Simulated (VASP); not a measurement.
# Cr (Pm-3m) in VASP: notebook

Runs on Cr. Level: PBE. Tasks: electric field gradients.

All numbers are computed with VASP 6.6.1; they aren't measurements. Logs are shortened: lines on timing, memory, paths and dates and some standing lists are left out, and cuts for length are marked.

## 1. The cell of the first run

It takes space group Pm-3m (No. 221, cubic). Conventional cell: a = 2.341 Å, b = 2.341 Å, c = 2.341 Å, α = 90.00°, β = 90.00°, γ = 90.00°. Within 3.1 Å of Cr (site symmetry m-3m) lie 6 Cr at 2.34 Å.

This isn't the form of Cr at room conditions, which is bcc.

## 2. Electric field gradients, PBE, collinear spin, ferromagnetic start

The input, INCAR:

```
SYSTEM = Cr
PREC = Accurate ; ENCUT = 520
EDIFF = 1E-8 ; ISMEAR = -1
SIGMA = 0.05 ; LREAL = .False.
LASPH = .True. ; NELM = 150
ALGO = Normal ; ISIF = 2
LWAVE = .False. ; LCHARG = .False.
ISPIN = 2 ; MAGMOM = 3
LORBIT = 11 ; LMAXMIX = 4
GGA = PE ; LEFG = .True.
NBANDS = 16
```

The input, KPOINTS:

```
Automatic mesh
0
Gamma
  16 16 16
  0 0 0
```

The input, POSCAR:

```
Cr
1.0
    2.3406740647      0.0000000000      0.0000000000
    0.0000000000      2.3406740647      0.0000000000
    0.0000000000      0.0000000000      2.3406740647
Cr
1
Direct
    0.0000000000      0.0000000000      0.0000000000
```

Potentials or basis: VASP PAW PBE potentials, release 64 (Cr_pv).

Command:

```bash
$ cat potpaw_PBE.64/Cr_pv/POTCAR > POTCAR
$ mpirun -np 1 vasp_std > vasp.out
```

OUTCAR:

```text
SYSTEM = Cr
   PREC = Accurate
   ENCUT = 520
   EDIFF = 1E-8
   ISMEAR = -1
   LREAL = .False.
   LASPH = .True.
   NELM = 150
   ISIF = 2
   ISPIN = 2
   LORBIT = 11
   GGA = PE

 ion  position               nearest neighbor table
   1  0.000  0.000  0.000-

  LATTYP: Found a simple cubic cell.
 ALAT       =     2.3406740647

  Lattice vectors:

 A1 = (   2.3406740647,   0.0000000000,   0.0000000000)
 A2 = (   0.0000000000,   2.3406740647,   0.0000000000)
 A3 = (   0.0000000000,   0.0000000000,   2.3406740647)

Analysis of symmetry for initial positions (statically):
=====================================================================
 Subroutine PRICEL returns:
 Original cell was already a primitive cell.

 Routine SETGRP: Setting up the symmetry group for a
 simple cubic supercell.

 Subroutine GETGRP returns: Found 48 space group operations
 (whereof 48 operations were pure point group operations)
 out of a pool of 48 trial point group operations.

The static configuration has the point symmetry O_h .

Analysis of symmetry for dynamics (positions and initial velocities):
=====================================================================
 Subroutine PRICEL returns:
 Original cell was already a primitive cell.

 Routine SETGRP: Setting up the symmetry group for a
 simple cubic supercell.

 Subroutine GETGRP returns: Found 48 space group operations
 (whereof 48 operations were pure point group operations)
 out of a pool of 48 trial point group operations.

The dynamic configuration has the point symmetry O_h .

Analysis of structural, dynamic, and magnetic symmetry:
=====================================================================
 Subroutine PRICEL returns:
 Original cell was already a primitive cell.

 Routine SETGRP: Setting up the symmetry group for a
 simple cubic supercell.

 Subroutine GETGRP returns: Found 48 space group operations
 (whereof 48 operations were pure point group operations)
 out of a pool of 48 trial point group operations.

The overall configuration has the point symmetry O_h .

 Subroutine INISYM returns: Found 48 space group operations
 (whereof 48 operations are pure point group operations),
 and found     1 'primitive' translations

----------------------------------------------------------------------------------------

                                     Primitive cell

  volume of cell :      12.8240

  direct lattice vectors                    reciprocal lattice vectors
     2.340674065  0.000000000  0.000000000     0.427227359  0.000000000  0.000000000
     0.000000000  2.340674065  0.000000000     0.000000000  0.427227359  0.000000000
     0.000000000  0.000000000  2.340674065     0.000000000  0.000000000  0.427227359

  length of vectors
     2.340674065  2.340674065  2.340674065     0.427227359  0.427227359  0.427227359

  position of ions in fractional coordinates (direct lattice)
     0.000000000  0.000000000  0.000000000

  ion indices of the primitive-cell ions
   primitive index   ion index
                 1           1

----------------------------------------------------------------------------------------

 KPOINTS: Automatic mesh

Automatic generation of k-mesh.
 Grid dimensions read from file:
 generate k-points for:   16   16   16

 Generating k-lattice:

  Cartesian coordinates                     Fractional coordinates (reciprocal lattice)
     0.026701710  0.000000000  0.000000000     0.062500000  0.000000000  0.000000000
     0.000000000  0.026701710  0.000000000     0.000000000  0.062500000  0.000000000
     0.000000000  0.000000000  0.026701710     0.000000000  0.000000000  0.062500000

  Length of vectors
     0.026701710  0.026701710  0.026701710

  Shift w.r.t. Gamma in fractional coordinates (k-lattice)
     0.000000000  0.000000000  0.000000000

 Subroutine IBZKPT returns following result:
 ===========================================

 Found    165 irreducible k-points:

 Following reciprocal coordinates:
            Coordinates               Weight
  0.000000  0.000000  0.000000      1.000000
  0.062500  0.000000  0.000000      6.000000
  0.125000  0.000000  0.000000      6.000000
  0.187500  0.000000  0.000000      6.000000
  0.250000  0.000000  0.000000      6.000000
  0.312500  0.000000  0.000000      6.000000
[... 16 lines left out ...]
  0.437500  0.125000  0.000000     24.000000
  0.500000  0.125000  0.000000     12.000000
 [... further k-points ...]
   k-points           NKPTS =    165   k-points in BZ     NKDIM =    165   number of bands    NBANDS=     16
   number of dos      NEDOS =    301   number of ions     NIONS =      1
   total plane-waves  NPLWV =   5832
   dimension x,y,z NGX =    18 NGY =   18 NGZ =   18
   dimension x,y,z NGXF=    36 NGYF=   36 NGZF=   36
   ions per type =               1
   NGX,Y,Z   is equivalent  to a cutoff of  12.78, 12.78, 12.78 a.u.
   NGXF,Y,Z  is equivalent  to a cutoff of  25.57, 25.57, 25.57 a.u.
 SYSTEM =  Cr
   PREC   = accura    normal or accurate (medium, high low for compatibility)
   ISTART =      0    job   : 0-new  1-cont  2-samecut
   ICHARG =      2    charge: 1-file 2-atom 10-const
   ISPIN  =      2    spin polarized calculation?
   LNONCOLLINEAR =      F non collinear calculations
   LSORBIT =      F    spin-orbit coupling
   LASPH  =      T    aspherical Exc in radial PAW
   ENCUT  =  520.0 eV  38.22 Ry    6.18 a.u.   4.35  4.35  4.35*2*pi/ulx,y,z
   NELM   =    150;   NELMIN=  2; NELMDL= -5     # of ELM steps
   EDIFF  = 0.1E-07   stopping-criterion for ELM
   LREAL  =      F    real-space projection
   EDIFFG = 0.1E-06   stopping-criterion for IOM
   NSW    =      0    number of steps for IOM
   IBRION =     -1    ionic relax: 0-MD 1-quasi-New 2-CG
   NFREE  =      0    steps in history (QN), initial steepest desc. (CG)
   ISIF   =      2    stress and relaxation
   ISYM   =      2    0-nonsym 1-usesym 2-fastsym
   POTIM  = 0.5000    time-step for ionic-motion
   TEBEG  =    0.0;   TEEND  =   0.0 temperature during run
   PSTRESS=    0.0 pullay stress
   NELECT =      12.0000    total number of electrons
   NUPDOWN=      -1.0000    fix difference up-down
   EMIN   =  10.00;   EMAX   =-10.00  energy-range for DOS
   EFERMI =   0.00;   METHOD = LEGACY
   ISMEAR =    -1;   SIGMA  =   0.05  broadening in eV -4-tet -1-fermi 0-gaus
   EFERMI_NEDOS =   21; number of points for ismear=-14 and -15
   IALGO  =     38    algorithm
   IMIX   =      4    mixing-type and parameters
     AMIX     =   0.40;   BMIX     =  1.00
     AMIX_MAG =   1.60;   BMIX_MAG =  1.00
  volume/ion in A,a.u.               =      12.82        86.54
  Fermi-wavevector in a.u.,A,eV,Ry     =   1.601257  3.025936 34.885653  2.564023
  Thomas-Fermi vector in A             =   2.698264
   LORBIT       =     11    0 simple, 1 ext, 2 COOP (PROOUT), +10 PAW based schemes
   GGA     = PE    functional components
   LHFCALC =     F    Hartree Fock is set to
   AEXX    =    0.0000 exact exchange contribution
   IVDW    =     0    specifies the selected vdW correction
   LEPSILON=     F    determine dielectric tensor
   LRPA    =     F    only Hartree local field effects (RPA)
 spin polarized calculation
  energy-cutoff  :      520.00
  volume of cell :       12.82
 maximum number of plane-waves:       360
 NGX is ok and might be reduce to    18
   NGX =  9   NGY =  9   NGZ =  9

 number of electron      12.0000003 magnetization      -0.0000346

 number of electron      12.0000003 magnetization       0.0000008

 Free energy of the ion-electron system (eV)
  ---------------------------------------------------
  ext. energy  EPLUGINS =         0.00000000
  ---------------------------------------------------
  free energy    TOTEN  =        -8.50693705 eV

  energy without entropy =       -8.49574040  energy(sigma->0) =       -8.50133873

 E-fermi :   9.6218     XC(G=0): -12.9461

 val. band max:        9.5959407964   @ k =   0.5000   0.3125   0.1875
 cond. band min:       9.6322125054   @ k =   0.5000   0.2500   0.2500
 fundamental gap:      0.0362717090
 Fermi energy:         9.6218354288

 spin component 1

 k-point     1 :       0.0000    0.0000    0.0000
  band No.  band energies     occupation
      1     -32.8949      1.00000
      2     -32.8949      1.00000
      3     -32.8949      1.00000
      4       2.2941      1.00000
      5       6.4703      1.00000
      6       6.4703      1.00000
[... 8 lines left out ...]
     15      34.0790      0.00000
     16      38.0333      0.00000

 k-point     2 :       0.0625    0.0000    0.0000
  band No.  band energies     occupation
      1     -32.9355      1.00000
      2     -32.8914      1.00000
      3     -32.8914      1.00000
      4       2.4190      1.00000
      5       6.4973      1.00000
      6       6.5604      1.00000
[... 8 lines left out ...]
     15      34.8250      0.00000
     16      38.6483      0.00000
[... 387 lines left out ...]
      5       7.5107      1.00000
      6       8.0730      1.00000
[... 8 lines left out ...]
     15      36.8699      0.00000
     16      40.3524      0.00000

 k-point    24 :       0.5000    0.1250    0.0000
  band No.  band energies     occupation
      1     -33.8960      1.00000
      2     -32.9496      1.00000
      3     -32.7911      1.00000
      4       6.9374      1.00000
      5       7.6545      1.00000
      6       7.7900      1.00000
[... 8 lines left out ...]
     15      38.2289      0.00000
     16      38.9135      0.00000

 [... further k-points ...]

 spin component 2

 k-point     1 :       0.0000    0.0000    0.0000
  band No.  band energies     occupation
      1     -32.8949      1.00000
      2     -32.8949      1.00000
      3     -32.8949      1.00000
      4       2.2941      1.00000
      5       6.4703      1.00000
      6       6.4703      1.00000
[... 8 lines left out ...]
     15      34.0790      0.00000
     16      38.0332      0.00000

 k-point     2 :       0.0625    0.0000    0.0000
  band No.  band energies     occupation
      1     -32.9355      1.00000
      2     -32.8914      1.00000
      3     -32.8914      1.00000
      4       2.4190      1.00000
      5       6.4973      1.00000
      6       6.5604      1.00000
[... 8 lines left out ...]
     15      34.8250      0.00000
     16      38.6483      0.00000
[... 387 lines left out ...]
      5       7.5107      1.00000
      6       8.0730      1.00000
[... 8 lines left out ...]
     15      36.8699      0.00000
     16      40.3524      0.00000

 k-point    24 :       0.5000    0.1250    0.0000
  band No.  band energies     occupation
      1     -33.8960      1.00000
      2     -32.9496      1.00000
      3     -32.7911      1.00000
      4       6.9374      1.00000
      5       7.6545      1.00000
      6       7.7900      1.00000
[... 8 lines left out ...]
     15      38.2289      0.00000
     16      38.9135      0.00000

 [... further k-points ...]

------------------------ aborting loop because EDIFF is reached ----------------------------------------

  FORCE on cell =-STRESS in cart. coord.  units (eV):
  Direction    XX          YY          ZZ          XY          YZ          ZX
  --------------------------------------------------------------------------------------
  -------------------------------------------------------------------------------------
  Total       -0.0149293     -0.0149293     -0.0149293      0.0000000     -0.0000000      0.0000000
  in kB       -1.8652133     -1.8652133     -1.8652133      0.0000000     -0.0000000      0.0000000
  external PRESSURE =      -1.8652133 kB  Pullay stress =       0.0000000 kB

 VOLUME and BASIS-vectors are now :
 -----------------------------------------------------------------------------
  energy-cutoff  :      520.00
  volume of cell :       12.82
      direct lattice vectors                 reciprocal lattice vectors
     2.340674065  0.000000000  0.000000000     0.427227359  0.000000000  0.000000000
     0.000000000  2.340674065  0.000000000     0.000000000  0.427227359  0.000000000
     0.000000000  0.000000000  2.340674065     0.000000000  0.000000000  0.427227359

 POSITION                                       TOTAL-FORCE (eV/Angst)
 -----------------------------------------------------------------------------------
      0.00000      0.00000      0.00000         0.000000      0.000000      0.000000
 -----------------------------------------------------------------------------------
    total drift:                                0.000000      0.000000      0.000000

  FREE ENERGIE OF THE ION-ELECTRON SYSTEM (eV)
  ---------------------------------------------------
  free  energy   TOTEN  =        -8.5069370484 eV

  energy  without entropy=       -8.4957404032  energy(sigma->0) =       -8.50133873

 Electric field gradients (V/A^2)
---------------------------------------------------------------------
 ion       V_xx      V_yy      V_zz      V_xy      V_xz      V_yz
---------------------------------------------------------------------
   1       0.000    -0.000     0.000    -0.000     0.000    -0.000
---------------------------------------------------------------------

 Electric field gradients after diagonalization (V/A^2)
 (convention: |V_zz| > |V_xx| > |V_yy|)
----------------------------------------------------------------------
 ion       V_xx      V_yy      V_zz     asymmetry (V_yy - V_xx)/ V_zz
----------------------------------------------------------------------
   1       0.000    -0.000     0.000      -0.227
----------------------------------------------------------------------

           NMR quadrupolar parameters

 Cq : quadrupolar parameter    Cq=e*Q*V_zz/h
 eta: asymmetry parameters     (V_yy - V_xx)/ V_zz
 Q  : nuclear electric quadrupole moment in mb (millibarn)
----------------------------------------------------------------------
 ion       Cq(MHz)       eta       Q (mb)
----------------------------------------------------------------------
   1       0.000      -0.227       1.000
----------------------------------------------------------------------

 total charge

# of ion       s       p       d       tot
------------------------------------------
    1        0.444   6.297   4.339  11.080

 magnetization (x)

# of ion       s       p       d       tot
------------------------------------------
    1       -0.000   0.000   0.000   0.000
```

It took 90 s on 1 thread of Intel Xeon 8259CL, shared host; peak memory 0.16 GiB.

Results:

| Property | Result |
| --- | --- |
| Free energy | -8.5069 eV |
| Pressure | -0.2 GPa |
| Band gap on the k mesh | zero (filled and empty bands overlap) |
| Net moment | 0.00 μB per cell |
| Largest electric field gradient by atom | under 0.05 V/Å² on every atom |
| Valence electrons inside the program's atomic spheres | Cr 11.08 |

Caveat: the moments typed at the start vanished in this run.

(Continued in part 2 of 2.)

The gap in the log of VASP goes by the Fermi energy; the results here count the filled bands.